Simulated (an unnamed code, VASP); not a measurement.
## Sn: VASP beside the unnamed code

```xyz
2
Lattice="-2.8801 2.8801 1.5667 2.8801 -2.8801 1.5667 2.8801 2.8801 -1.5667" Properties=species:S:1:pos:R:3 pbc="T T T"
Sn    0.0000    0.0000    0.0000
Sn    0.0000    2.8801    0.7833
```

Alike in both runs: task single point; functional r2SCAN; k mesh 9 × 9 × 9; occupations fermi-dirac, width 0.05 eV; no spin polarisation.

|  | VASP | unnamed code |
| --- | --- | --- |
| version | VASP 6.6.1 | unnamed code |
| potentials or method | VASP PAW PBE potentials, release 64 (Sn_d) | unnamed-code PAW |
| plane-wave cutoff (eV) | 520 | 500 |
| valence electrons in the cell | 28 | 28 |

```csv
,VASP,unnamed code,unnamed code less VASP
gap on the k mesh at the Fermi level (eV),none,none,-
pressure (GPa),3.7,3.7,+0.01
"traceless stress, the component that is largest in VASP (GPa)",-0.64,-0.64,-0.006
```

VASP's potentials were made for PBE, not for r2SCAN. A gap of «none» marks a metal or a gap that the smearing closes.

Cost of the runs:

- unnamed code: 4.8 s of wall time on 2 threads of an Arm Neoverse V2, started by `dft run input.yaml --threads 2 --pin off --max-ram 5632MiB --backend cpu --events-out ev --progress --plain --runs-dir out`.

Each run was timed once on a shared host, so it is rough. A time includes anything else that the run computed. The unnamed code was a development build. These times show the scale of the cost.
